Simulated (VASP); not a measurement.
# SnTe2 (P1) in VASP: further runs, part 2 of 2

VASP 6.6.1. Earlier steps stand in the parts before.

### 4 Single point, PBE

This run uses another cell than the first one, of 32.13 Å³/atom.

Contents of INCAR:

```
  ALGO = Normal
  EDIFF = 1E-6
  ENCUT = 520
  GGA = PE
  ISIF = 2
  ISMEAR = -1
  LASPH = T
  LCHARG = F
  LREAL = F
  LWAVE = F
  NBANDS = 20
  NELM = 60
  PREC = Accurate
  SIGMA = 0.086
```

Contents of KPOINTS:

```
k-points
0
Gamma
  4 4 4
```

Contents of POSCAR:

```
SnTe2
1.0
    2.0982320000      1.2114150000      6.3208540000
   -2.0982320000      1.2114150000      6.3208540000
    0.0000000000     -2.4228300000      6.3208540000
Sn Te
1 2
Direct
    0.0049758240     -0.0073083276     -0.0021002835
    0.2725921862      0.2180491233      0.2283627997
    0.7294952859      0.7662991284      0.7751599536
```

Potentials or basis: VASP PAW PBE potentials, release 64 (Sn_d, Te).

Launch:

```console
$ cat potpaw_PBE.64/Sn_d/POTCAR potpaw_PBE.64/Te/POTCAR > POTCAR
$ mpirun -np 1 vasp_std > vasp.out
```

OUTCAR:

```text
EDIFF = 1E-6
   ENCUT = 520
   GGA = PE
   ISIF = 2
   ISMEAR = -1
   LASPH = T
   LREAL = F
   NELM = 60
   PREC = Accurate

 ion  position               nearest neighbor table
   1  0.005  0.993  0.998-   3 2.88   2 2.91   2 3.02   3 3.03   2 3.04   3 3.04
   2  0.273  0.218  0.228-   1 2.91   1 3.02   1 3.04   3 3.59
   3  0.729  0.766  0.775-   1 2.88   1 3.03   1 3.04   2 3.59

  LATTYP: Found a trigonal (rhomboedric) cell.
 ALAT       =     6.7692908873
 COS(alpha) =     0.8078454158

  Lattice vectors:

 A1 = (   2.0982320000,   1.2114150000,   6.3208540000)
 A2 = (  -2.0982320000,   1.2114150000,   6.3208540000)
 A3 = (   0.0000000000,  -2.4228300000,   6.3208540000)

Analysis of symmetry for initial positions (statically):
=====================================================================
 Subroutine PRICEL returns:
 Original cell was already a primitive cell.

 Routine SETGRP: Setting up the symmetry group for a
 trigonal (rhombohedral) supercell.

 Subroutine GETGRP returns: Found  1 space group operations
 (whereof  1 operations were pure point group operations)
 out of a pool of 12 trial point group operations.

The static configuration has the point symmetry C_1 .

Analysis of symmetry for dynamics (positions and initial velocities):
=====================================================================
 Subroutine PRICEL returns:
 Original cell was already a primitive cell.

 Routine SETGRP: Setting up the symmetry group for a
 trigonal (rhombohedral) supercell.

 Subroutine GETGRP returns: Found  1 space group operations
 (whereof  1 operations were pure point group operations)
 out of a pool of 12 trial point group operations.

The dynamic configuration has the point symmetry C_1 .

[... 112 lines left out ...]
   NUPDOWN=      -1.0000    fix difference up-down
   EMIN   =  10.00;   EMAX   =-10.00  energy-range for DOS
   EFERMI =   0.00;   METHOD = LEGACY
   ISMEAR =    -1;   SIGMA  =   0.09  broadening in eV -4-tet -1-fermi 0-gaus
   EFERMI_NEDOS =   21; number of points for ismear=-14 and -15
   IALGO  =     38    algorithm
   IMIX   =      4    mixing-type and parameters
     AMIX     =   0.40;   BMIX     =  1.00
     AMIX_MAG =   1.60;   BMIX_MAG =  1.00
  volume/ion in A,a.u.               =      32.13       216.84
  Fermi-wavevector in a.u.,A,eV,Ry     =   1.057730  1.998820 15.222097  1.118793
  Thomas-Fermi vector in A             =   2.193013
   LORBIT       =      0    0 simple, 1 ext, 2 COOP (PROOUT), +10 PAW based schemes
   GGA     = PE    functional components
   LHFCALC =     F    Hartree Fock is set to
   AEXX    =    0.0000 exact exchange contribution
   IVDW    =     0    specifies the selected vdW correction
   LEPSILON=     F    determine dielectric tensor
   LRPA    =     F    only Hartree local field effects (RPA)
 non-spin polarized calculation
  energy-cutoff  :      520.00
  volume of cell :       96.40
 maximum number of plane-waves:      2604
   NGX = 25   NGY = 25   NGZ = 25

 number of electron      25.9999997 magnetization

 Free energy of the ion-electron system (eV)
  ---------------------------------------------------
  ext. energy  EPLUGINS =         0.00000000
  ---------------------------------------------------
  free energy    TOTEN  =       -10.28654266 eV

  energy without entropy =      -10.23647511  energy(sigma->0) =      -10.26150889

 E-fermi :   5.9503     XC(G=0):  -9.3121

 val. band max:        5.9134748450   @ k =   0.2500   0.5000   0.5000
 cond. band min:       6.0060482855   @ k =   0.5000   0.0000   0.5000
 fundamental gap:      0.0925734406
 Fermi energy:         5.9503018629

 k-point     1 :       0.0000    0.0000    0.0000
  band No.  band energies     occupation
      1     -15.5780      2.00000
      2     -15.5775      2.00000
      3     -15.5628      2.00000
      4     -15.5526      2.00000
      5     -15.5490      2.00000
      6      -6.5148      2.00000
[... 541 lines left out ...]
     19      12.2552      0.00000
     20      13.2786      0.00000

 [... further k-points ...]

------------------------ aborting loop because EDIFF is reached ----------------------------------------

  FORCE on cell =-STRESS in cart. coord.  units (eV):
  Direction    XX          YY          ZZ          XY          YZ          ZX
  --------------------------------------------------------------------------------------
  -------------------------------------------------------------------------------------
  Total        1.5228363      1.1235962      0.4583108      0.3576862      0.4454997      0.7964763
  in kB       25.3098954     18.6744306      7.6172329      5.9448284      7.4043088     13.2376229
  external PRESSURE =      17.2005196 kB  Pullay stress =       0.0000000 kB

 VOLUME and BASIS-vectors are now :
 -----------------------------------------------------------------------------
  energy-cutoff  :      520.00
  volume of cell :       96.40
      direct lattice vectors                 reciprocal lattice vectors
     2.098232000  1.211415000  6.320854000     0.238295861  0.137580158  0.052735490
    -2.098232000  1.211415000  6.320854000    -0.238295861  0.137580158  0.052735490
     0.000000000 -2.422830000  6.320854000     0.000000000 -0.275160315  0.052735490

 POSITION                                       TOTAL-FORCE (eV/Angst)
 -----------------------------------------------------------------------------------
     -2.07246     -1.20915     12.61369        -0.052867     -0.054928     -0.056009
      0.11444      0.04109      4.54472        -0.246410     -0.126175     -0.183781
     -0.07722     -0.06605     14.35437         0.299277      0.181103      0.239790
 -----------------------------------------------------------------------------------
    total drift:                                0.000014      0.000014      0.000174

  FREE ENERGIE OF THE ION-ELECTRON SYSTEM (eV)
  ---------------------------------------------------
  free  energy   TOTEN  =       -10.2865426631 eV

  energy  without entropy=      -10.2364751131  energy(sigma->0) =      -10.26150889
```

OSZICAR:

```text
N       E                     dE             d eps       ncg     rms          rms(c)
DAV:   1     0.180518045884E+03    0.18052E+03   -0.11613E+04  1448   0.135E+03
DAV:   2     0.900199351483E+01   -0.17152E+03   -0.16545E+03  1512   0.338E+02
DAV:   3    -0.959846379504E+01   -0.18600E+02   -0.18216E+02  1772   0.102E+02
DAV:   4    -0.103123341073E+02   -0.71387E+00   -0.70738E+00  1688   0.204E+01
DAV:   5    -0.103387654118E+02   -0.26431E-01   -0.26429E-01  2064   0.411E+00    0.690E+00
DAV:   6    -0.102897451286E+02    0.49020E-01   -0.12081E-01  1816   0.344E+00    0.446E+00
DAV:   7    -0.102873093645E+02    0.24358E-02   -0.63682E-02  1720   0.186E+00    0.328E-01
DAV:   8    -0.102863318889E+02    0.97748E-03   -0.73265E-03  1716   0.795E-01    0.260E-01
DAV:   9    -0.102865014675E+02   -0.16958E-03   -0.80561E-04  1644   0.187E-01    0.631E-02
DAV:  10    -0.102865269522E+02   -0.25485E-04   -0.60651E-05  1700   0.483E-02    0.261E-02
DAV:  11    -0.102865419840E+02   -0.15032E-04   -0.18800E-05  1596   0.259E-02    0.518E-03
DAV:  12    -0.102865426631E+02   -0.67907E-06   -0.63589E-07  1160   0.624E-03
   1 F= -.10286543E+02 E0= -.10261509E+02  d E =-.500676E-01
```

stdout:

```text
POSCAR found type information on POSCAR SnTe
 POSCAR found :  2 types and       3 ions
 scaLAPACK will be used
 LDA part: xc-table for (Slater+PW92), standard interpolation
 POSCAR, INCAR and KPOINTS ok, starting setup
 FFT: planning ... GRIDC
 FFT: planning ... GRID_SOFT
 FFT: planning ... GRID
 WAVECAR not read
 entering main loop
```

Run time: 70 s. Hardware: 1 thread of Intel Xeon Platinum 8488C (Sapphire Rapids), shared host; peak memory 0.37 GiB.

What came out:

```yaml
Free_energy: -10.2865 eV
Pressure: 1.7 GPa
Largest_force: 0.424 eV/Å
Band_gap_on_the_k_mesh: zero (bands 13 and 14 overlap by 0.37 eV)
```

Forces in eV/Å, atoms in the order of the input:
```
Sn  -0.053 -0.055 -0.056
Te  -0.246 -0.126 -0.184
Te   0.299  0.181  0.240
```

Stress tensor (GPa, compression positive):
```
2.53 0.59 1.32
0.59 1.87 0.74
1.32 0.74 0.76
```

Levels at points of the mesh, in eV from the Fermi level:
| k point | band 10 | band 11 | band 12 | band 13 | band 14 | band 15 | band 16 | band 17 |
| --- | --- | --- | --- | --- | --- | --- | --- | --- |
| (0.00, 0.00, 0.00) | -0.74 | -0.57 | -0.44 | -0.08 | -0.04 | 2.38 | 2.55 | 3.36 |
| (0.50, 0.00, 0.00) | -3.21 | -2.20 | -2.03 | -1.14 | 0.51 | 2.48 | 4.74 | 5.43 |
| (0.00, 0.50, 0.00) | -2.81 | -2.34 | -2.24 | -1.24 | 0.34 | 2.32 | 4.79 | 5.46 |
| (0.00, 0.00, 0.50) | -2.82 | -2.34 | -2.24 | -1.24 | 0.35 | 2.32 | 4.79 | 5.47 |
| (0.50, 0.50, 0.00) | -2.74 | -2.07 | -1.21 | -0.26 | 0.06 | 2.53 | 3.54 | 3.65 |
| (0.50, 0.00, 0.50) | -2.74 | -2.07 | -1.21 | -0.26 | 0.06 | 2.53 | 3.52 | 3.65 |
| (0.00, 0.50, 0.50) | -2.62 | -2.10 | -1.37 | -0.19 | 0.19 | 3.03 | 3.39 | 3.58 |
| (0.50, 0.50, 0.50) | -1.37 | -0.76 | -0.29 | -0.15 | 1.80 | 2.22 | 2.74 | 3.20 |

Caveat: the k points lie up to 0.44 Å⁻¹ apart; the atoms stand as in a frame of molecular dynamics; semilocal functionals underestimate gaps, so a narrow gap can read as zero; spin-orbit coupling is left out, which moves the levels of the heavy elements.

### 5 Overview

| cell | gap on the mesh (eV) | pressure (GPa) | largest force (eV/Å) |
| --- | --- | --- | --- |
| a = 6.741 Å, angles 36.1°, 3 atoms, atomic positions A | none | 2.1 | 0.28 |
| a = 6.755 Å, angles 36.1°, 3 atoms, atomic positions B | none | 1.9 | 0.33 |
| a = 6.769 Å, angles 36.1°, 3 atoms, atomic positions C | none | 1.7 | 0.42 |

Alike in all rows: task single point; level PBE; potentials or basis VASP PAW PBE potentials, release 64 (Sn_d, Te); no spin polarisation; k mesh 4 × 4 × 4; cutoff (eV) 520; smearing fermi-dirac 0.086 eV.

Caveats: all runs use coarse meshes; the atoms stand as in a frame of molecular dynamics; semilocal functionals underestimate gaps, so a narrow gap can read as zero; spin-orbit coupling is left out, which moves the levels of the heavy elements.

Total energies depend on the potentials used, so only differences within one code and one set of settings carry meaning.
